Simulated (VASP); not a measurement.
Wanted: the native input for a VASP 6.6.1 run.

```
Task                   : single point
Functional             : LDA
Potentials or basis    : VASP PAW LDA potentials, release 64 (Rh_pv)
Cutoff                 : 400 eV
k mesh                 : 15 × 15 × 1
Occupations            : methfessel-paxton, width 0.1 eV
Spin                   : no spin polarisation
Dipole correction      : yes
Further INCAR settings : ALGO = Normal; EDIFF = 1e-06; NBANDS = 38; NELMDL = -8
```

The structure of Rh lies in POSCAR:

```
Rh
1.0
    2.6744757813      0.0000000000      0.0000000000
   -1.3372378907      2.3161639684      0.0000000000
    0.0000000000      0.0000000000     27.1409430057
Rh
4
Direct
    0.3333333333      0.6666666667      0.5301570177
    0.0000000000      1.0000000000      0.6109971135
    0.6666666667      0.3333333333      0.6898352685
    0.3333333333      0.6666666667      0.7676058878
```

These files were run (other wordings do the same):

INCAR

```
ALGO     = Normal         # electronic algorithm
DIPOL    = 0.5 0.5 0.650
EDIFF    = 1E-6           # SCF threshold, eV
ENCUT    = 400            # plane-wave cutoff, eV
GGA      = CA             # functional
GGA_COMPAT= F            
IDIPOL   = 3            
ISIF     = 2              # what is computed and relaxed
ISMEAR   = 1              # smearing method
LASPH    = T              # aspherical terms in the spheres
LCHARG   = T              # write CHGCAR
LDIPOL   = T            
LELF     = T              # ELF
LREAL    = F              # projectors in reciprocal space
LVACPOTAV= T            
LVHAR    = T            
LWAVE    = F              # write WAVECAR
NBANDS   = 38             # bands
NELM     = 120            # most SCF steps
NELMDL   = -8           
PREC     = Accurate       # precision mode
SIGMA    = 0.1            # smearing width, eV
```

KPOINTS

```
k-points
0
Gamma
  15 15 1
```

Potentials or basis: VASP PAW LDA potentials, release 64 (Rh_pv).

Command:

```sh
$ cat potpaw_LDA.64/Rh_pv/POTCAR > POTCAR
$ mpirun -np 1 vasp_std > vasp.out
```

It gave:

- Largest force: 0.548 eV/Å
- Band gap on the k mesh: zero (bands 30 and 31 overlap by 1.63 eV)

Wall time 6 min on 1 thread of Intel Xeon 8481C (shared host), peak memory 0.23 GiB.
